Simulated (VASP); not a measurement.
# LiAl2O3 (P-3m1) in VASP: further runs

The runs below take LiAl2O3 through single point, relaxation of cell and atoms, with PBE.

All numbers are computed with VASP 6.6.1; they aren't measurements. Logs are shortened: lines on timing, memory, paths and dates and some standing lists are left out, and cuts for length are marked.

## Step 1: The cell of the first run

Symmetry: P-3m1, No. 164, trigonal system. Conventional cell: a = 2.897 Å, b = 2.897 Å, c = 12.039 Å, α = 90.00°, β = 90.00°, γ = 120.00°. Li (site symmetry -3m) has 6 Li at 2.90 Å within 3.8 Å. Within 2.4 Å of Al (site symmetry 3m) lie 6 O at 1.81 to 2.17 Å. Within 2.9 Å of O (site symmetry -3m) lie 6 Al at 2.17 Å and 12 O at 2.65 to 2.90 Å. Within 2.4 Å of O (site symmetry 3m) lie 3 Al at 1.81 Å.

## Step 2: Single point, PBE

Input file INCAR:

```
SYSTEM = LiAl2O3
PREC = Accurate
ENCUT = 520
EDIFF = 1E-7
ISMEAR = 0
SIGMA = 0.1
LREAL = .FALSE.
LASPH = .TRUE.
NELM = 100
ALGO = Normal
ISIF = 2
LWAVE = .FALSE.
LCHARG = .TRUE.
GGA = PE
LELF = .TRUE.
LVHAR = .TRUE.
NBANDS = 22
```

Input file KPOINTS:

```
Automatic mesh
0
G
  12 12 4
  0 0 0
```

Input file POSCAR:

```
LiAl2O3
1.0
    2.8974424010      0.0000000000      0.0000000000
   -1.4487212005      2.5092587253      0.0000000000
    0.0000000000      0.0000000000     12.0392503805
Li Al O
1 2 3
Direct
    0.0000000000      0.0000000000      0.5000000000
    0.6666666667      0.3333333333      0.1142379902
    0.3333333333      0.6666666667      0.8857620098
    0.0000000000      0.0000000000      0.0000000000
    0.3333333333      0.6666666667      0.1707026080
    0.6666666667      0.3333333333      0.8292973920
```

Potentials or basis: VASP PAW PBE potentials, release 64 (Li_sv, Al, O).

Started as:

```
$ cat potpaw_PBE.64/Li_sv/POTCAR potpaw_PBE.64/Al/POTCAR potpaw_PBE.64/O/POTCAR > POTCAR
$ mpirun -np 1 vasp_std > vasp.out
```

OUTCAR:

```text
SYSTEM = LiAl2O3
   PREC = Accurate
   ENCUT = 520
   EDIFF = 1E-7
   ISMEAR = 0
   LREAL = .FALSE.
   LASPH = .TRUE.
   NELM = 100
   ISIF = 2
   GGA = PE

 ion  position               nearest neighbor table
   1  0.000  0.000  0.500-
   2  0.667  0.333  0.114-   5 1.81   5 1.81   5 1.81   4 2.17   4 2.17   4 2.17   3 3.22   3 3.22
                             3 3.22
   3  0.333  0.667  0.886-   6 1.81   6 1.81   6 1.81   4 2.17   4 2.17   4 2.17   2 3.22   2 3.22
                             2 3.22
   4  0.000  0.000  0.000-   2 2.17   3 2.17   2 2.17   3 2.17   2 2.17   3 2.17
   5  0.333  0.667  0.171-   2 1.81   2 1.81   2 1.81
   6  0.667  0.333  0.829-   3 1.81   3 1.81   3 1.81

  LATTYP: Found a hexagonal cell.
 ALAT       =     2.8974424010
 C/A-ratio  =     4.1551301853

  Lattice vectors:

 A1 = (   2.8974424010,   0.0000000000,   0.0000000000)
 A2 = (  -1.4487212005,   2.5092587253,   0.0000000000)
 A3 = (   0.0000000000,   0.0000000000,  12.0392503805)

Analysis of symmetry for initial positions (statically):
=====================================================================
 Subroutine PRICEL returns:
 Original cell was already a primitive cell.

 Routine SETGRP: Setting up the symmetry group for a
 hexagonal supercell.

 Subroutine GETGRP returns: Found 12 space group operations
 (whereof 12 operations were pure point group operations)
 out of a pool of 24 trial point group operations.

The static configuration has the point symmetry D_3d.

Analysis of symmetry for dynamics (positions and initial velocities):
=====================================================================
 Subroutine PRICEL returns:
 Original cell was already a primitive cell.

 Routine SETGRP: Setting up the symmetry group for a
 hexagonal supercell.

 Subroutine GETGRP returns: Found 12 space group operations
 (whereof 12 operations were pure point group operations)
 out of a pool of 24 trial point group operations.

The dynamic configuration has the point symmetry D_3d.

 Subroutine INISYM returns: Found 12 space group operations
 (whereof 12 operations are pure point group operations),
 and found     1 'primitive' translations

----------------------------------------------------------------------------------------

                                     Primitive cell

  volume of cell :      87.5306

  direct lattice vectors                    reciprocal lattice vectors
     2.897442401  0.000000000  0.000000000     0.345131969  0.199262035  0.000000000
    -1.448721201  2.509258725  0.000000000     0.000000000  0.398524070  0.000000000
     0.000000000  0.000000000 12.039250381     0.000000000  0.000000000  0.083061650

  length of vectors
     2.897442401  2.897442401 12.039250381     0.398524070  0.398524070  0.083061650

  position of ions in fractional coordinates (direct lattice)
     0.000000000  0.000000000  0.500000000
     0.666666667  0.333333333  0.114237990
     0.333333333  0.666666667  0.885762010
     0.000000000  0.000000000  0.000000000
     0.333333333  0.666666667  0.170702608
     0.666666667  0.333333333  0.829297392

  ion indices of the primitive-cell ions
   primitive index   ion index
                 1           1
                 2           2
                 3           3
                 4           4
                 5           5
                 6           6

----------------------------------------------------------------------------------------

 KPOINTS: Automatic mesh

Automatic generation of k-mesh.
 Grid dimensions read from file:
 generate k-points for:   12   12    4

 Generating k-lattice:

  Cartesian coordinates                     Fractional coordinates (reciprocal lattice)
     0.028760997  0.016605170  0.000000000     0.083333333  0.000000000  0.000000000
     0.000000000  0.033210339  0.000000000     0.000000000  0.083333333  0.000000000
     0.000000000  0.000000000  0.020765412     0.000000000  0.000000000  0.250000000

  Length of vectors
     0.033210339  0.033210339  0.020765412

  Shift w.r.t. Gamma in fractional coordinates (k-lattice)
     0.000000000  0.000000000  0.000000000

 Subroutine IBZKPT returns following result:
 ===========================================

 Found     69 irreducible k-points:

 Following reciprocal coordinates:
            Coordinates               Weight
  0.000000  0.000000  0.000000      1.000000
  0.083333 -0.000000  0.000000      6.000000
  0.166667 -0.000000  0.000000      6.000000
  0.250000  0.000000  0.000000      6.000000
  0.333333 -0.000000  0.000000      6.000000
  0.416667 -0.000000  0.000000      6.000000
[... 16 lines left out ...]
  0.166667 -0.000000  0.250000      6.000000
  0.000000  0.166667  0.250000      6.000000
 [... further k-points ...]
   k-points           NKPTS =     69   k-points in BZ     NKDIM =     69   number of bands    NBANDS=     22
   number of dos      NEDOS =    301   number of ions     NIONS =      6
   total plane-waves  NPLWV =  51840
   dimension x,y,z NGX =    24 NGY =   24 NGZ =   90
   dimension x,y,z NGXF=    48 NGYF=   48 NGZF=  180
   ions per type =               1   2   3
   NGX,Y,Z   is equivalent  to a cutoff of  13.77, 13.77, 12.43 a.u.
   NGXF,Y,Z  is equivalent  to a cutoff of  27.54, 27.54, 24.86 a.u.
 SYSTEM =  LiAl2O3
   PREC   = accura    normal or accurate (medium, high low for compatibility)
   ISTART =      0    job   : 0-new  1-cont  2-samecut
   ICHARG =      2    charge: 1-file 2-atom 10-const
   ISPIN  =      1    spin polarized calculation?
   LNONCOLLINEAR =      F non collinear calculations
   LSORBIT =      F    spin-orbit coupling
   LASPH  =      T    aspherical Exc in radial PAW
   ENCUT  =  520.0 eV  38.22 Ry    6.18 a.u.   5.39  5.39 22.39*2*pi/ulx,y,z
   NELM   =    100;   NELMIN=  2; NELMDL= -5     # of ELM steps
   EDIFF  = 0.1E-06   stopping-criterion for ELM
   LREAL  =      F    real-space projection
   EDIFFG = 0.1E-05   stopping-criterion for IOM
   NSW    =      0    number of steps for IOM
   IBRION =     -1    ionic relax: 0-MD 1-quasi-New 2-CG
   NFREE  =      0    steps in history (QN), initial steepest desc. (CG)
   ISIF   =      2    stress and relaxation
   ISYM   =      2    0-nonsym 1-usesym 2-fastsym
   POTIM  = 0.5000    time-step for ionic-motion
   TEBEG  =    0.0;   TEEND  =   0.0 temperature during run
   PSTRESS=    0.0 pullay stress
   NELECT =      27.0000    total number of electrons
   NUPDOWN=      -1.0000    fix difference up-down
   EMIN   =  10.00;   EMAX   =-10.00  energy-range for DOS
   EFERMI =   0.00;   METHOD = LEGACY
   ISMEAR =     0;   SIGMA  =   0.10  broadening in eV -4-tet -1-fermi 0-gaus
   EFERMI_NEDOS =   21; number of points for ismear=-14 and -15
   IALGO  =     38    algorithm
   IMIX   =      4    mixing-type and parameters
     AMIX     =   0.40;   BMIX     =  1.00
     AMIX_MAG =   1.60;   BMIX_MAG =  1.00
  volume/ion in A,a.u.               =      14.59        98.45
  Fermi-wavevector in a.u.,A,eV,Ry     =   1.106139  2.090299 16.647306  1.223542
  Thomas-Fermi vector in A             =   2.242635
   LORBIT       =      0    0 simple, 1 ext, 2 COOP (PROOUT), +10 PAW based schemes
   GGA     = PE    functional components
   LHFCALC =     F    Hartree Fock is set to
   AEXX    =    0.0000 exact exchange contribution
   IVDW    =     0    specifies the selected vdW correction
   LEPSILON=     F    determine dielectric tensor
   LRPA    =     F    only Hartree local field effects (RPA)
 non-spin polarized calculation
 Gauss-broadening in eV      SIGMA  =   0.10
  energy-cutoff  :      520.00
  volume of cell :       87.53
 maximum number of plane-waves:      2397
 NGX is ok and might be reduce to    24
   NGX = 11   NGY = 11   NGZ = 45

 number of electron      26.9999988 magnetization

 Free energy of the ion-electron system (eV)
  ---------------------------------------------------
  ext. energy  EPLUGINS =         0.00000000
  ---------------------------------------------------
  free energy    TOTEN  =       -37.85173175 eV

  energy without entropy =      -37.84609711  energy(sigma->0) =      -37.84891443

 E-fermi :   4.8114     XC(G=0):  -8.3765

 val. band max:        4.7633773543   @ k =   0.2500   0.1667   0.2500
 cond. band min:       4.8407464839   @ k =   0.0833  -0.0000   0.5000
 fundamental gap:      0.0773691296
 Fermi energy:         4.8113772183

 k-point     1 :       0.0000    0.0000    0.0000
  band No.  band energies     occupation
      1     -42.2503      2.00000
      2     -18.8642      2.00000
      3     -17.6980      2.00000
      4     -16.5739      2.00000
      5      -5.0719      2.00000
      6      -2.1692      2.00000
[... 14 lines left out ...]
     21      13.9317      0.00000
     22      13.9317      0.00000

 k-point     2 :       0.0833   -0.0000    0.0000
  band No.  band energies     occupation
      1     -42.2488      2.00000
      2     -18.7803      2.00000
      3     -17.6358      2.00000
      4     -16.5450      2.00000
      5      -5.0253      2.00000
      6      -2.4556      2.00000
[... 14 lines left out ...]
     21      13.6273      0.00000
     22      14.1079      0.00000

 k-point     3 :       0.1667   -0.0000    0.0000
  band No.  band energies     occupation
      1     -42.2448      2.00000
      2     -18.5384      2.00000
      3     -17.4608      2.00000
      4     -16.4704      2.00000
      5      -4.9369      2.00000
      6      -3.2336      2.00000
[... 14 lines left out ...]
     21      13.3024      0.00000
     22      13.7036      0.00000

 k-point     4 :       0.2500    0.0000    0.0000
  band No.  band energies     occupation
      1     -42.2393      2.00000
      2     -18.1682      2.00000
      3     -17.2082      2.00000
      4     -16.3847      2.00000
      5      -5.0239      2.00000
      6      -4.1411      2.00000
[... 14 lines left out ...]
     21      12.5993      0.00000
     22      13.2611      0.00000

 k-point     5 :       0.3333   -0.0000    0.0000
  band No.  band energies     occupation
      1     -42.2338      2.00000
      2     -17.7256      2.00000
      3     -16.9385      2.00000
      4     -16.3390      2.00000
      5      -5.5670      2.00000
      6      -4.7457      2.00000
[... 14 lines left out ...]
     21      11.9048      0.00000
     22      12.7432      0.00000

 k-point     6 :       0.4167   -0.0000    0.0000
  band No.  band energies     occupation
      1     -42.2297      2.00000
      2     -17.3049      2.00000
      3     -16.7355      2.00000
      4     -16.3716      2.00000
      5      -6.1454      2.00000
      6      -5.0998      2.00000
[... 14 lines left out ...]
     21      11.7241      0.00000
     22      12.5503      0.00000

 k-point     7 :       0.5000    0.0000    0.0000
  band No.  band energies     occupation
      1     -42.2282      2.00000
      2     -17.0945      2.00000
      3     -16.6744      2.00000
      4     -16.4179      2.00000
      5      -6.3675      2.00000
      6      -5.2297      2.00000
[... 324 lines left out ...]
      6      -2.1680      2.00000
[... 14 lines left out ...]
     21      13.8900      0.00000
     22      13.9317      0.00000

 k-point    21 :       0.0833   -0.0000    0.2500
  band No.  band energies     occupation
      1     -42.2488      2.00000
      2     -18.7804      2.00000
      3     -17.6358      2.00000
      4     -16.5451      2.00000
      5      -5.0254      2.00000
      6      -2.4550      2.00000
[... 14 lines left out ...]
     21      13.3507      0.00000
     22      14.1117      0.00000

 k-point    22 :       0.0000    0.0833    0.2500
  band No.  band energies     occupation
      1     -42.2488      2.00000
      2     -18.7804      2.00000
      3     -17.6358      2.00000
      4     -16.5451      2.00000
      5      -5.0254      2.00000
      6      -2.4549      2.00000
[... 14 lines left out ...]
     21      13.4059      0.00000
     22      14.3026      0.00000

 k-point    23 :       0.1667   -0.0000    0.2500
  band No.  band energies     occupation
      1     -42.2448      2.00000
      2     -18.5384      2.00000
      3     -17.4608      2.00000
      4     -16.4705      2.00000
      5      -4.9370      2.00000
      6      -3.2336      2.00000
[... 14 lines left out ...]
     21      12.8758      0.00000
     22      13.8937      0.00000

 k-point    24 :       0.0000    0.1667    0.2500
  band No.  band energies     occupation
      1     -42.2448      2.00000
      2     -18.5384      2.00000
      3     -17.4608      2.00000
      4     -16.4705      2.00000
      5      -4.9370      2.00000
      6      -3.2334      2.00000
[... 14 lines left out ...]
     21      13.1490      0.00000
     22      13.9338      0.00000

 [... further k-points ...]
[... 5 lines left out ...]
  --------------------------------------------------------------------------------------
  -------------------------------------------------------------------------------------
  Total        0.0399434      0.0399434     -0.0615119      0.0000000      0.0000000      0.0000000
  in kB        0.7311319      0.7311319     -1.1259269      0.0000000      0.0000000      0.0000000
  external PRESSURE =       0.1121123 kB  Pullay stress =       0.0000000 kB

 VOLUME and BASIS-vectors are now :
 -----------------------------------------------------------------------------
  energy-cutoff  :      520.00
  volume of cell :       87.53
      direct lattice vectors                 reciprocal lattice vectors
     2.897442401  0.000000000  0.000000000     0.345131969  0.199262035  0.000000000
    -1.448721201  2.509258725  0.000000000     0.000000000  0.398524070  0.000000000
     0.000000000  0.000000000 12.039250381     0.000000000  0.000000000  0.083061650

 POSITION                                       TOTAL-FORCE (eV/Angst)
 -----------------------------------------------------------------------------------
      0.00000      0.00000      6.01963        -0.000000      0.000000      0.000000
      1.44872      0.83642      1.37534         0.000000     -0.000000      0.033259
     -0.00000      1.67284     10.66391         0.000000      0.000000     -0.033259
      0.00000      0.00000      0.00000        -0.000000      0.000000      0.000000
     -0.00000      1.67284      2.05513        -0.000000      0.000000     -0.023625
      1.44872      0.83642      9.98412         0.000000     -0.000000      0.023625
 -----------------------------------------------------------------------------------
    total drift:                                0.000000     -0.000000     -0.000000

  FREE ENERGIE OF THE ION-ELECTRON SYSTEM (eV)
  ---------------------------------------------------
  free  energy   TOTEN  =       -37.8517317472 eV

  energy  without entropy=      -37.8460971133  energy(sigma->0) =      -37.84891443
```

Run time: 73 s. Hardware: 1 thread of Intel Xeon 6975P-C (Granite Rapids), shared host; peak memory 0.27 GiB.

What came out:

```
Free energy   : -37.8517 eV
Largest force : 0.033 eV/Å
```

Forces in eV/Å, atoms in the order of the input:
```
Li   0.000  0.000  0.000
Al   0.000  0.000  0.033
Al   0.000  0.000 -0.033
O    0.000  0.000  0.000
O    0.000  0.000 -0.024
O    0.000  0.000  0.024
```

Caveat: the cutoff is under 1.25 times the usual one of these potentials, so pressure, stress and relaxed cells hold a basis-set (Pulay) error; an odd number of electrons without spin polarisation forces a metal; a magnetic or distorted state may lie lower.

## Step 3: Relaxation of cell and atoms, PBE

Input file INCAR:

```
SYSTEM = LiAl2O3
PREC = Accurate
ENCUT = 600
EDIFF = 1E-6
ISMEAR = 0
SIGMA = 0.1
LREAL = .False.
LASPH = .True.
NELM = 100
ALGO = Normal
ISIF = 3
LWAVE = .False.
LCHARG = .False.
GGA = PE
IBRION = 2
NSW = 100
EDIFFG = -0.01
```

Input file KPOINTS:

```
Automatic mesh
0
Gamma
  12 12 4
  0 0 0
```

POSCAR is that of step 2.

Potentials or basis: VASP PAW PBE potentials, release 64 (Li_sv, Al, O).

Started as:

```
$ cat potpaw_PBE.64/Li_sv/POTCAR potpaw_PBE.64/Al/POTCAR potpaw_PBE.64/O/POTCAR > POTCAR
$ mpirun -np 1 vasp_std > vasp.out
```

Run time: 11 min. Hardware: 1 thread of Intel Xeon 6975P-C (Granite Rapids), shared host; peak memory 0.3 GiB.

The run converged. Its results:

```yaml
Free_energy: -37.8651 eV
Relaxed_volume: 13.83 Å³/atom
Relaxed_cell: a = 2.898 Å, b = 2.898 Å, c = 11.409 Å, α = 90.00°, β = 90.00°, γ = 120.00°
Space_group_after_relaxing_to_0.05_Å: P-3m1 (No. 164)
Energy_gained_by_relaxing: 0.7 meV/atom
Ionic_steps: 21
Pressure_after_relaxing: 0.0 GPa
Largest_force_after_relaxing: 0.004 eV/Å
```

Forces in eV/Å, atoms in the order of the input:
```
Li   0.000  0.000  0.000
Al   0.000  0.000 -0.001
Al   0.000  0.000  0.001
O    0.000  0.000  0.000
O    0.000  0.000 -0.004
O    0.000  0.000  0.004
```

Step by step:
```csv
step,energy change (eV),largest force (eV/Å),pressure (GPa),volume (Å³)
1,0.0000,0.0337,-0.15,87.53
2,-0.0001,0.0407,0.09,87.36
3,-0.0001,0.0161,0.02,87.42
4,-0.0002,0.0199,-0.01,87.39
5,-0.0002,0.0261,-0.05,87.34
6,-0.0003,0.0273,-0.04,87.31
7,-0.0004,0.0323,-0.03,87.21
8,-0.0005,0.0422,0.00,87.01
9,-0.0008,0.0609,0.07,86.61
10,-0.0008,0.0985,0.22,85.81
11,-0.0008,0.0970,0.21,85.79
12,-0.0009,0.0967,0.20,85.73
13,-0.0012,0.0932,0.19,85.60
14,-0.0016,0.0859,0.16,85.34
15,-0.0022,0.0711,0.10,84.82
16,-0.0031,0.0475,0.01,83.78
17,-0.0023,0.0658,-0.09,81.69
18,-0.0031,0.0569,-0.01,83.01
19,-0.0038,0.0355,0.04,82.98
20,-0.0040,0.0346,0.10,82.94
21,-0.0041,0.0041,-0.03,83.00
```

Final structure:
```yaml
crystal:
  lattice:
    - [2.89836, 0.00000, 0.00000]
    - [-1.44918, 2.51005, 0.00000]
    - [0.00000, 0.00000, 11.40926]
  atoms:
    - { symbol: Li, position: [0.00000, 0.00000, 0.50000] }
    - { symbol: Al, position: [0.66667, 0.33333, 0.12052] }
    - { symbol: Al, position: [0.33333, 0.66667, 0.87948] }
    - { symbol: O, position: [0.00000, 0.00000, 0.00000] }
    - { symbol: O, position: [0.33333, 0.66667, 0.18001] }
    - { symbol: O, position: [0.66667, 0.33333, 0.81999] }
```

Levels at points of the mesh, in eV from the Fermi level:
| k point | band 11 | band 12 | band 13 | band 14 | band 15 | band 16 | band 17 |
| --- | --- | --- | --- | --- | --- | --- | --- |
| (0.00, 0.00, 0.00) | -5.57 | -5.57 | -5.26 | -2.21 | 0.22 | 0.48 | 2.98 |
| (0.50, 0.00, 0.00) | -6.21 | -6.00 | -5.17 | 0.90 | 2.05 | 3.86 | 4.19 |
| (0.00, 0.00, 0.50) | -5.57 | -5.57 | -5.28 | -2.10 | -0.36 | 1.17 | 2.78 |
| (0.50, 0.00, 0.50) | -6.21 | -6.00 | -5.17 | 0.89 | 2.06 | 3.99 | 4.16 |

Caveat: the cutoff is under 1.25 times the usual one of these potentials, so pressure, stress and relaxed cells hold a basis-set (Pulay) error; an odd number of electrons without spin polarisation forces a metal; a magnetic or distorted state may lie lower.

(Part 1 of 2 ends here.)
